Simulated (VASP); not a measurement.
# Pt (P-1) in VASP: further runs

Pt is run at these levels: HF, PBE-based screened hybrid with 25 % exact exchange; tasks: single point.

All numbers are computed with VASP 6.6.1; they aren't measurements. Logs are shortened: lines on timing, memory, paths and dates and some standing lists are left out, and cuts for length are marked.

**1. The cell of the first run**

The typed cell holds 1 atom: a = 2.743 Å, b = 2.761 Å, c = 2.721 Å, α = 109.34°, β = 109.59°, γ = 109.30°.

**2. Single point, HF**

The input, POSCAR:

```
Pt
1.0
   -1.5821724000      1.5849819900      1.5846552900
    1.6029151900     -1.5797795700      1.6001956600
    1.5674823500      1.5650895200     -1.5794528700
Pt
1
Direct
    0.0000000000      0.0000000000      0.0000000000
```

The input, INCAR.step1:

```
PREC     = Accurate       # precision mode
ENCUT    = 430            # plane-wave cutoff, eV
EDIFF    = 1E-5           # SCF threshold, eV
ISMEAR   = -1             # smearing method
SIGMA    = 0.05           # smearing width, eV
LREAL    = False          # projectors in reciprocal space
LASPH    = True           # aspherical terms in the spheres
NELM     = 120            # most SCF steps
ALGO     = Normal         # electronic algorithm
ISIF     = 2              # what is computed and relaxed
LWAVE    = True           # write WAVECAR
NBANDS   = 15             # bands
GGA      = PE             # functional
GGA_COMPAT= False
```

The input, INCAR.step2:

```
PREC     = Accurate       # precision mode
ENCUT    = 430            # plane-wave cutoff, eV
EDIFF    = 1E-6           # SCF threshold, eV
ISMEAR   = -1             # smearing method
SIGMA    = 0.05           # smearing width, eV
LREAL    = False          # projectors in reciprocal space
LASPH    = True           # aspherical terms in the spheres
NELM     = 120            # most SCF steps
ALGO     = Normal         # electronic algorithm
ISIF     = 2              # what is computed and relaxed
LWAVE    = False          # write WAVECAR
LCHARG   = True           # write CHGCAR
GGA      = PE             # functional
LHFCALC  = True           # exact exchange
AEXX     = 1.0            # exact-exchange fraction
ALDAC    = 0.0          
AGGAC    = 0.0          
PRECFOCK = Normal       
LELF     = True           # ELF
LVHAR    = True         
NBANDS   = 15             # bands
ISTART   = 1            
GGA_COMPAT= False
```

The input, KPOINTS:

```
Automatic mesh
0
Gamma
  6 6 6
```

Potentials or basis: VASP PAW PBE potentials, release 64 (Pt_sv_GW).

Command:

```sh
cat potpaw_PBE.64/Pt_sv_GW/POTCAR > POTCAR
cp INCAR.step1 INCAR
mpirun -np 1 vasp_std > vasp.out
cp INCAR.step2 INCAR
mpirun -np 1 vasp_std > vasp.out
```

OUTCAR:

```text
PREC = Accurate
   ENCUT = 430
   EDIFF = 1E-6
   ISMEAR = -1
   LREAL = False
   LASPH = True
   NELM = 120
   ISIF = 2
   GGA = PE
   LHFCALC = True
   AEXX = 1.0
   PRECFOCK = Normal
   ISTART = 1

 ion  position               nearest neighbor table
   1  0.000  0.000  0.000-

  LATTYP: Found a triclinic cell.
 ALAT       =     7.0502409581
 B/A-ratio  =     0.6343495643
 C/A-ratio  =     0.3891298857
 COS(alpha) =     0.0001609558
 COS(beta)  =     0.2598621991
 COS(gamma) =     0.9480271513

  Lattice vectors:

 A1 = (  -0.0501228900,   6.2949406000,  -3.1744461100)
 A2 = (  -0.0354328400,   3.1448690900,  -3.1796485300)
 A3 = (  -1.5821724000,   1.5849819900,   1.5846552900)

Analysis of symmetry for initial positions (statically):
=====================================================================
 Subroutine PRICEL returns:
 Original cell was already a primitive cell.

 Routine SETGRP: Setting up the symmetry group for a
 triclinic supercell.

 Subroutine GETGRP returns: Found  2 space group operations
 (whereof  2 operations were pure point group operations)
 out of a pool of  2 trial point group operations.

The static configuration has the point symmetry S_2 .

Analysis of symmetry for dynamics (positions and initial velocities):
=====================================================================
 Subroutine PRICEL returns:
 Original cell was already a primitive cell.

 Routine SETGRP: Setting up the symmetry group for a
 triclinic supercell.

 Subroutine GETGRP returns: Found  2 space group operations
 (whereof  2 operations were pure point group operations)
 out of a pool of  2 trial point group operations.

The dynamic configuration has the point symmetry S_2 .

 Subroutine INISYM returns: Found  2 space group operations
 (whereof  2 operations are pure point group operations),
 and found     1 'primitive' translations

----------------------------------------------------------------------------------------

                                     Primitive cell

  volume of cell :      15.9025

  direct lattice vectors                    reciprocal lattice vectors
    -1.582172400  1.584981990  1.584655290    -0.000582431  0.316932687  0.313472524
     1.602915190 -1.579779570  1.600195660     0.313381304  0.000946240  0.311943852
     1.567482350  1.565089520 -1.579452870     0.316912558  0.318935271 -0.002585014

  length of vectors
     2.743459458  2.761460980  2.720510520     0.445770895  0.442173839  0.449622018

  position of ions in fractional coordinates (direct lattice)
     0.000000000  0.000000000  0.000000000

  ion indices of the primitive-cell ions
   primitive index   ion index
                 1           1

----------------------------------------------------------------------------------------

 KPOINTS: Automatic mesh

Automatic generation of k-mesh.
 Grid dimensions read from file:
 generate k-points for:    6    6    6

 Generating k-lattice:

  Cartesian coordinates                     Fractional coordinates (reciprocal lattice)
    -0.000097072  0.052822115  0.052245421     0.166666667 -0.000000000  0.000000000
     0.052230217  0.000157707  0.051990642    -0.000000000  0.166666667  0.000000000
     0.052818760  0.053155878 -0.000430836    -0.000000000  0.000000000  0.166666667

  Length of vectors
     0.074295149  0.073695640  0.074937003

  Shift w.r.t. Gamma in fractional coordinates (k-lattice)
     0.000000000  0.000000000  0.000000000

 Subroutine IBZKPT returns following result:
 ===========================================

 Found    112 irreducible k-points:

 Following reciprocal coordinates:
            Coordinates               Weight
  0.000000  0.000000  0.000000      1.000000
  0.166667  0.000000 -0.000000      2.000000
  0.333333 -0.000000 -0.000000      2.000000
  0.500000  0.000000 -0.000000      1.000000
  0.000000  0.166667 -0.000000      2.000000
  0.166667  0.166667 -0.000000      2.000000
[... 16 lines left out ...]
  0.333333  0.000000  0.166667      2.000000
  0.500000  0.000000  0.166667      2.000000
 [... further k-points ...]
   k-points           NKPTS =    112   k-points in BZ     NKDIM =    216   number of bands    NBANDS=     15
   number of dos      NEDOS =    301   number of ions     NIONS =      1
   total plane-waves  NPLWV =   7200
   dimension x,y,z NGX =    20 NGY =   20 NGZ =   18
   dimension x,y,z NGXF=    40 NGYF=   40 NGZF=   36
   ions per type =               1
   NGX,Y,Z   is equivalent  to a cutoff of  12.12, 12.04, 11.00 a.u.
   NGXF,Y,Z  is equivalent  to a cutoff of  24.24, 24.08, 22.00 a.u.
 SYSTEM =  unknown system
   PREC   = accura    normal or accurate (medium, high low for compatibility)
   ISTART =      1    job   : 0-new  1-cont  2-samecut
   ICHARG =      0    charge: 1-file 2-atom 10-const
   ISPIN  =      1    spin polarized calculation?
   LNONCOLLINEAR =      F non collinear calculations
   LSORBIT =      F    spin-orbit coupling
   LASPH  =      T    aspherical Exc in radial PAW
   ENCUT  =  430.0 eV  31.60 Ry    5.62 a.u.   4.64  4.67  4.60*2*pi/ulx,y,z
   NELM   =    120;   NELMIN=  2; NELMDL=  0     # of ELM steps
   EDIFF  = 0.1E-05   stopping-criterion for ELM
   LREAL  =      F    real-space projection
   EDIFFG = 0.1E-04   stopping-criterion for IOM
   NSW    =      0    number of steps for IOM
   IBRION =     -1    ionic relax: 0-MD 1-quasi-New 2-CG
   NFREE  =      0    steps in history (QN), initial steepest desc. (CG)
   ISIF   =      2    stress and relaxation
   ISYM   =      3    0-nonsym 1-usesym 2-fastsym
   POTIM  = 0.5000    time-step for ionic-motion
   TEBEG  =    0.0;   TEEND  =   0.0 temperature during run
   PSTRESS=    0.0 pullay stress
   NELECT =      18.0000    total number of electrons
   NUPDOWN=      -1.0000    fix difference up-down
   EMIN   =  10.00;   EMAX   =-10.00  energy-range for DOS
   EFERMI =   0.00;   METHOD = LEGACY
   ISMEAR =    -1;   SIGMA  =   0.05  broadening in eV -4-tet -1-fermi 0-gaus
   EFERMI_NEDOS =   21; number of points for ismear=-14 and -15
   IALGO  =     38    algorithm
   IMIX   =      1    mixing-type and parameters
     AMIX     =   0.40;   BMIX     =  1.00
     AMIX_MAG =   1.60;   BMIX_MAG =  1.00
  volume/ion in A,a.u.               =      15.90       107.32
  Fermi-wavevector in a.u.,A,eV,Ry     =   1.706125  3.224110 39.604708  2.910864
  Thomas-Fermi vector in A             =   2.785219
   LORBIT       =      0    0 simple, 1 ext, 2 COOP (PROOUT), +10 PAW based schemes
   GGA     = PE    functional components
   LHFCALC =     T    Hartree Fock is set to
   PRECFOCK=normal    Normal, Fast or Accurate (Low or Medium for compatibility)
   ENCUT4O =  -1.0   cutoff for four orbital integrals eV
   NKREDX  =     1    reduce k-point grid by
   NKREDY  =     1    reduce k-point grid by
   NKREDZ  =     1    reduce k-point grid by
   AEXX    =    1.0000 exact exchange contribution
   HFSCREEN=    0.0000 screening length (either q_TF or 0.3 A-1)
   HFSCREENC=   0.0000 screening length for correlation (either q_TF or 0.3 A-1)
   ENCUTFOCK=  -1.0 apply spherical cutoff to Coloumb kernel
   IVDW    =     0    specifies the selected vdW correction
   LEPSILON=     F    determine dielectric tensor
   LRPA    =     F    only Hartree local field effects (RPA)
 non-spin polarized calculation
  energy-cutoff  :      430.00
  volume of cell :       15.90
 maximum number of plane-waves:       334
 NGX is ok and might be reduce to    20

 number of electron      17.9999999 magnetization

 Free energy of the ion-electron system (eV)
  ---------------------------------------------------
  ext. energy  EPLUGINS =         0.00000000
  ---------------------------------------------------
  free energy    TOTEN  =        -2.61168634 eV

  energy without entropy =       -2.61168634  energy(sigma->0) =       -2.61168634

 E-fermi :   8.2241     XC(G=0):   0.0000

 val. band max:        7.0772285427   @ k =  -0.3333  -0.3333   0.1667
 cond. band min:       9.9723063777   @ k =  -0.1667   0.5000   0.3333
 fundamental gap:      2.8950778350
 Fermi energy:         8.2241454486

 k-point     1 :       0.0000    0.0000    0.0000
  band No.  band energies     occupation
      1    -107.1578      2.00000
      2     -56.0420      2.00000
      3     -56.0336      2.00000
      4     -56.0218      2.00000
      5      -4.0856      2.00000
      6       1.4365      2.00000
      7       1.5261      2.00000
      8       1.6686      2.00000
      9       3.6475      2.00000
     10       3.7298      2.00000
     11      32.7189      0.00000
     12      32.9859      0.00000
     13      33.1195      0.00000
     14      44.3479      0.00000
     15      44.5026      0.00000

 k-point     2 :       0.1667    0.0000   -0.0000
  band No.  band energies     occupation
      1    -107.1435      2.00000
      2     -56.2295      2.00000
      3     -56.1049      2.00000
      4     -56.0389      2.00000
      5      -2.5426      2.00000
      6       1.0295      2.00000
      7       1.7121      2.00000
      8       2.8967      2.00000
      9       3.3869      2.00000
     10       3.8234      2.00000
     11      33.0646      0.00000
     12      33.1592      0.00000
     13      34.8119      0.00000
     14      39.8449      0.00000
     15      40.2976      0.00000

 k-point     3 :       0.3333   -0.0000   -0.0000
  band No.  band energies     occupation
      1    -107.1147      2.00000
      2     -56.6188      2.00000
      3     -56.2477      2.00000
      4     -56.0627      2.00000
      5      -1.6695      2.00000
      6       0.1344      2.00000
      7       3.5825      2.00000
      8       4.2421      2.00000
      9       5.4693      2.00000
     10       6.6633      2.00000
     11      27.4227      0.00000
     12      30.4504      0.00000
     13      36.1573      0.00000
     14      39.3966      0.00000
     15      40.9369      0.00000
[... 343 lines left out ...]
 k-point    23 :       0.3333    0.0000    0.1667
  band No.  band energies     occupation
      1    -107.0994      2.00000
      2     -56.7195      2.00000
      3     -56.3551      2.00000
      4     -56.1469      2.00000
      5      -1.1598      2.00000
      6       0.2017      2.00000
      7       2.8444      2.00000
      8       4.0667      2.00000
      9       6.1068      2.00000
     10      15.4852      0.00000
     11      23.6986      0.00000
     12      28.9373      0.00000
     13      31.8812      0.00000
     14      39.1153      0.00000
     15      41.5084      0.00000

 k-point    24 :       0.5000    0.0000    0.1667
  band No.  band energies     occupation
      1    -107.0992      2.00000
      2     -56.7248      2.00000
      3     -56.3531      2.00000
      4     -56.1447      2.00000
      5      -1.1503      2.00000
      6       0.2210      2.00000
      7       2.8701      2.00000
      8       3.9888      2.00000
      9       6.0647      2.00000
     10      15.5095      0.00000
     11      23.7601      0.00000
     12      28.9392      0.00000
     13      31.8868      0.00000
     14      39.2134      0.00000
     15      41.4175      0.00000

 [... further k-points ...]
[... 5 lines left out ...]
  --------------------------------------------------------------------------------------
  -------------------------------------------------------------------------------------
  Total       -0.1519853     -0.1030784      0.0209811      0.2137742     -0.0037155     -0.1800880
  in kB      -15.3125683    -10.3851824      2.1138542     21.5378230     -0.3743392    -18.1439266
  external PRESSURE =      -7.8612988 kB  Pullay stress =       0.0000000 kB

 VOLUME and BASIS-vectors are now :
 -----------------------------------------------------------------------------
  energy-cutoff  :      430.00
  volume of cell :       15.90
      direct lattice vectors                 reciprocal lattice vectors
    -1.582172400  1.584981990  1.584655290    -0.000582431  0.316932687  0.313472524
     1.602915190 -1.579779570  1.600195660     0.313381304  0.000946240  0.311943852
     1.567482350  1.565089520 -1.579452870     0.316912558  0.318935271 -0.002585014

 POSITION                                       TOTAL-FORCE (eV/Angst)
 -----------------------------------------------------------------------------------
      0.00000      0.00000      0.00000         0.000000      0.000000      0.000000
 -----------------------------------------------------------------------------------
    total drift:                                0.000001      0.000000      0.000000

  FREE ENERGIE OF THE ION-ELECTRON SYSTEM (eV)
  ---------------------------------------------------
  free  energy   TOTEN  =        -2.6116863390 eV

  energy  without entropy=       -2.6116863390  energy(sigma->0) =       -2.61168634
```

Wall time 73 min (1 thread of Intel Xeon Platinum 8488C (Sapphire Rapids), shared host); peak memory 0.16 GiB.

Results:

- Free energy: -2.6117 eV
- Pressure: -0.8 GPa
- Band gap on the k mesh: zero (bands 9 and 10 overlap by 8.42 eV)

Caveat: the k points lie up to 0.47 Å⁻¹ apart, too coarse for converged energies and pressures of a metal; the PAW data sets were made with another functional, which shifts forces and pressure a little; spin-orbit coupling is left out, which moves the levels of the heavy elements.

**3. Single point, PBE-based screened hybrid with 25 % exact exchange**

POSCAR is that of step 2.

The input, INCAR.step1:

```
SYSTEM = Pt
PREC = Accurate
ENCUT = 520
EDIFF = 1E-5
ISMEAR = -1
SIGMA = 0.05
LREAL = .FALSE.
LASPH = .TRUE.
NELM = 80
ALGO = Normal
ISIF = 2
LWAVE = .TRUE.
LCHARG = .FALSE.
NBANDS = 11
GGA = PE
```

The input, INCAR.step2:

```
SYSTEM = Pt
PREC = Accurate
ENCUT = 520
EDIFF = 1E-6
ISMEAR = -1
SIGMA = 0.05
LREAL = .FALSE.
LASPH = .TRUE.
NELM = 80
ALGO = Normal
ISIF = 2
LWAVE = .FALSE.
LCHARG = .FALSE.
GGA = PE
LHFCALC = .TRUE.
AEXX = 0.25
HFSCREEN = 0.3
PRECFOCK = Normal
NBANDS = 11
ISTART = 1
```

The input, KPOINTS:

```
Automatic mesh
0
G
  6 6 6
  0 0 0
```

Potentials or basis: VASP PAW PBE potentials, release 64 (Pt).

Command:

```sh
cat potpaw_PBE.64/Pt/POTCAR > POTCAR
cp INCAR.step1 INCAR
mpirun -np 1 vasp_std > vasp.out
cp INCAR.step2 INCAR
mpirun -np 1 vasp_std > vasp.out
```

Run time: 42 min. Hardware: 1 thread of Intel Xeon Platinum 8259CL at 2.50GHz (Skylake/Cascade Lake), shared host; peak memory 0.25 GiB.

Results (log left out):

```yaml
Free_energy: -6.6653 eV
Pressure: -7.9 GPa
Band_gap_on_the_k_mesh: zero (bands 5 and 6 overlap by 2.59 eV)
```

Stress tensor (GPa, compression positive):
```
-7.98  1.72 -2.41
 1.72 -7.90 -0.70
-2.41 -0.70 -7.84
```

Levels at points of the mesh, in eV from the Fermi level:
```csv
k point,band 2,band 3,band 4,band 5,band 6,band 7,band 8,band 9
"(0.00, 0.00, 0.00)",-3.76,-3.63,-3.51,-1.28,-1.18,18.39,18.63,18.75
"(0.50, 0.00, 0.00)",-5.16,-1.30,-0.79,0.80,1.44,7.51,14.60,17.44
"(0.00, 0.50, 0.00)",-5.13,-1.33,-0.78,0.68,1.38,7.32,14.76,17.65
"(0.50, 0.50, 0.00)",-5.22,-1.22,-0.74,0.78,1.42,7.47,14.60,17.35
"(0.00, 0.00, 0.50)",-5.17,-1.29,-0.83,0.93,1.51,7.72,14.49,17.21
"(0.50, 0.00, 0.50)",-5.05,-1.42,-0.92,0.88,1.51,7.66,14.60,17.46
"(0.00, 0.50, 0.50)",-5.14,-1.33,-0.82,0.85,1.47,7.60,14.59,17.37
"(0.50, 0.50, 0.50)",-6.54,0.78,0.89,1.04,8.64,8.79,8.99,14.55
```

Caveat: the k points lie up to 0.47 Å⁻¹ apart, too coarse for converged energies and pressures of a metal; the PAW data sets were made with another functional, which shifts forces and pressure a little; spin-orbit coupling is left out, which moves the levels of the heavy elements.

The gap in the log of VASP goes by the Fermi energy; the results here count the filled bands.